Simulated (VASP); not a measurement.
Set up this calculation in VASP 6.6.1, as the native input.

```yaml
Task: single point
Functional: r2SCAN
Potentials_or_basis: VASP PAW PBE potentials, release 64 (Pb_d, Te)
Cutoff: 440 eV
k_mesh: 6 × 6 × 1
Occupations: fermi-dirac, width 0.02 eV
Spin: no spin polarisation
Dipole_correction: yes
Further_INCAR_settings: ALGO = Normal; EDIFF = 1e-06; NBANDS = 17
```

System: TePb, a slab with vacuum.

```
Pb Te
1.0
     4.28777    0.00000    0.00000
    -2.14388    3.71332    0.00000
     0.00000    0.00000   27.15819
Pb Te
1 1
Cartesian
  0.0000 2.4755 7.3612
  2.1439 1.2378 9.0388
```

The input as run:

POSCAR

```
TePb
1.0
    4.2877691063      0.0000000000      0.0000000000
   -2.1438845531      3.7133169716      0.0000000000
    0.0000000000      0.0000000000     27.1581898913
Pb Te
1 1
Direct
    0.3333333333      0.6666666667      0.2710474224
    0.6666666667      0.3333333333      0.3328219837
```

INCAR.step1

```
SYSTEM = TePb
PREC = Accurate
ENCUT = 440
ISMEAR = -1
SIGMA = 0.02
LREAL = .FALSE.
LASPH = .TRUE.
NELM = 120
LDIPOL = .TRUE.
IDIPOL = 3
DIPOL = 0.5 0.5 0.302
NBANDS = 17
GGA = PE
ALGO = Normal
EDIFF = 1E-5
LWAVE = .TRUE.
LCHARG = .FALSE.
GGA_COMPAT = .FALSE.
NELMDL = -8
```

INCAR.step2

```
SYSTEM = TePb
PREC = Accurate
ENCUT = 440
EDIFF = 1E-6
ISMEAR = -1
SIGMA = 0.02
LREAL = .FALSE.
LASPH = .TRUE.
NELM = 120
ALGO = Normal
ISIF = 2
LWAVE = .FALSE.
LCHARG = .TRUE.
LDIPOL = .TRUE.
IDIPOL = 3
DIPOL = 0.5 0.5 0.302
METAGGA = R2SCAN
LMIXTAU = .TRUE.
LELF = .TRUE.
LVHAR = .TRUE.
LVACPOTAV = .TRUE.
NBANDS = 17
ISTART = 1
GGA_COMPAT = .FALSE.
```

KPOINTS

```
Automatic mesh
0
G
  6 6 1
  0 0 0
```

Potentials or basis: VASP PAW PBE potentials, release 64 (Pb_d, Te).

Launch:

```bash
$ cat potpaw_PBE.64/Pb_d/POTCAR potpaw_PBE.64/Te/POTCAR > POTCAR
$ cp INCAR.step1 INCAR
$ mpirun -np 1 vasp_std > vasp.out
$ cp INCAR.step2 INCAR
$ mpirun -np 1 vasp_std > vasp.out
```

Results of the run:

| Item | Value |
| --- | --- |
| Largest force | 0.023 eV/Å |
| Band gap on the k mesh | 2.03 eV |

Caveat: the PAW data sets were made with another functional, which shifts forces and pressure a little; spin-orbit coupling is left out, which moves the levels of the heavy elements.

Run time: 6.9 min on 1 thread of Intel Xeon 8481C (shared host), peak memory 0.48 GiB.
